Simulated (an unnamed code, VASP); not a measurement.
**One calculation of Li2S, two programs**

File POSCAR:

```
Li2S
1.0
    0.0000000000      2.9198410873      2.9198410873
    2.9198410873      0.0000000000      2.9198410873
    2.9198410873      2.9198410873      0.0000000000
Li S
2 1
Direct
    0.2500000000      0.2500000000      0.2500000000
    0.7500000000      0.7500000000      0.7500000000
    0.0000000000      0.0000000000      0.0000000000
```

INCAR.step1

```
PREC     = Accurate       # precision mode
ENCUT    = 650            # plane-wave cutoff, eV
EDIFF    = 1E-5           # SCF threshold, eV
ISMEAR   = 0              # smearing method
SIGMA    = 0.01           # smearing width, eV
LREAL    = False          # projectors in reciprocal space
LASPH    = True           # aspherical terms in the spheres
NELM     = 120            # most SCF steps
ALGO     = Normal         # electronic algorithm
ISIF     = 2              # what is computed and relaxed
LWAVE    = True           # write WAVECAR
LCHARG   = False          # write CHGCAR
GGA      = PE             # functional
NBANDS   = 13             # bands
GGA_COMPAT= False
```

INCAR.step2

```
PREC     = Accurate       # precision mode
ENCUT    = 650            # plane-wave cutoff, eV
EDIFF    = 1E-6           # SCF threshold, eV
ISMEAR   = 0              # smearing method
SIGMA    = 0.01           # smearing width, eV
LREAL    = False          # projectors in reciprocal space
LASPH    = True           # aspherical terms in the spheres
NELM     = 120            # most SCF steps
ALGO     = Normal         # electronic algorithm
ISIF     = 2              # what is computed and relaxed
LWAVE    = False          # write WAVECAR
LCHARG   = False          # write CHGCAR
GGA      = PE             # functional
LHFCALC  = True           # exact exchange
HFSCREEN = 0.2079         # screening, 1/A
PRECFOCK = Normal       
ISTART   = 1            
NBANDS   = 13             # bands
GGA_COMPAT= False
```

The input KPOINTS:

```
regular mesh
0
Gamma
  6 6 6
```

Input for the unnamed code:

```yaml
crystal:
  lattice:
    - [0.0, 2.9198410873, 2.9198410873]
    - [2.9198410873, 0.0, 2.9198410873]
    - [2.9198410873, 2.9198410873, 0.0]
  atoms:
    - { symbol: Li, position: [0.25, 0.25, 0.25] }
    - { symbol: Li, position: [0.75, 0.75, 0.75] }
    - { symbol: S, position: [0.0, 0.0, 0.0] }
kpoints:
  mp_grid: { grid: [6, 6, 6] }
  band_path:
    path:
      - [0.0, 0.0, 0.0]
      - [0.5, 0.0, 0.5]
      - [0.625, 0.25, 0.625]
      - [0.375, 0.375, 0.75]
      - [0.5, 0.5, 0.5]
      - [0.5, 0.25, 0.75]
      - [0.0, 0.5, 0.5]
    npoints: 1
hamiltonian:
  xc: hse06
scf:
  occupations: { method: fixed }
  n_extra_bands: 4
output:
  forces: true
  stress: true
  eigenvalues: true
  write_density: true
  write_potential: true
  elf: true
  volumetric_format: npy
```

Change from the starting cell: hydrostatic strain +2.6%.

Alike in both runs: task single point; functional HSE06; k mesh 6 × 6 × 6; no spin polarisation.

```csv
,VASP,unnamed code
version,VASP 6.6.1,unnamed code
potentials or method,"VASP PAW PBE potentials, release 64 (Li_sv, S)","plane waves, PAW"
plane-wave cutoff (eV),650,420
occupations,"gaussian, width 0.01 eV",fixed
valence electrons in the cell,12,12
```

VASP gave:

- gap on the k mesh at the Fermi level (eV): 4.36
- pressure (GPa): -3.3

Question: What did the unnamed code give for the same quantities?

Answer: gap on the k mesh at the Fermi level (eV): 4.37; pressure (GPa): -3.2.

The unnamed code's warnings: stress exchange threshold loose, stress scf threshold loose.

How long it took:

- unnamed code: 40 s of wall time on 4 threads of an Arm Neoverse N1, started by `dft run input.yaml --threads 4 --pin off --max-ram 3686MiB --backend cpu --events-out ev --progress --plain --runs-dir out`.

Each time is that of a single run on a host shared with other jobs, which can slow it. A time includes anything else that the run computed. The unnamed code was a development build. These times show the scale of the cost.
